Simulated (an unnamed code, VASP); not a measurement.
# PbI7 in VASP and in the unnamed code

```xyz
8
Lattice="0.0000 5.3830 5.3830 5.3830 0.0000 5.3830 5.3830 5.3830 0.0000" Properties=species:S:1:pos:R:3 pbc="T T T"
Pb    0.0000    0.0000    0.0000
I     5.3830    5.3830    5.3830
I     2.6915    0.0000    2.6915
I     0.0000    2.6915    2.6915
I     5.3830    2.6915    2.6915
I     2.6915    5.3830    2.6915
I     2.6915    2.6915    0.0000
I     2.6915    2.6915    5.3830
```

Change from the starting cell: species swapped into the SbPt7 type (Fm-3m, No. 225).

Alike in both runs: task relaxation of cell and atoms; functional PBE; k mesh 6 × 6 × 6; occupations gaussian, width 0.1 eV; no spin polarisation.

|  | VASP | unnamed code |
| --- | --- | --- |
| version | VASP 6.6.1 | unnamed code |
| potentials or method | VASP PAW PBE potentials, release 64 (Pb_d, I) | scalar-relativistic, plane waves, PAW |
| plane-wave cutoff (eV) | 600 | 420 |
| valence electrons in the cell | 63 | 133 |

The unnamed code gave:

- gap on the k mesh at the Fermi level, each at its own relaxed structure (eV): none
- relaxed volume (Å³/atom): 35.83
- relaxed length of the cell vector where the two differ most in proportion (Å): 7.401

What did VASP give for the same quantities?

gap on the k mesh at the Fermi level, each at its own relaxed structure (eV): none; relaxed volume (Å³/atom): 35.84; relaxed length of the cell vector where the two differ most in proportion (Å): 7.402.

A gap of «none» marks a metal or a gap that the smearing closes. VASP's potentials hold 63 valence electrons a cell and the unnamed code's 133, so a difference there can come from the potentials and not from the codes.

Neither program's run includes spin-orbit coupling.

How long it took:

|  | VASP | unnamed code |
| --- | --- | --- |
| wall time | not given | 54 s |
| run on | 1 core | 1 thread |
| processor | Intel Xeon 6975P-C (Granite Rapids) | Intel Xeon 6975P-C (Granite Rapids) |
| launch command | `mpirun -np 1 vasp_std > vasp.out` | `dft run input.yaml --threads 1 --pin off --max-ram 2560MiB --backend cpu --events-out ev --progress --plain --runs-dir out` |

Each run was timed once on a host shared with other jobs, which can slow it. The unnamed code's time covers its whole relaxation, of 5 steps. The unnamed code was a development build.
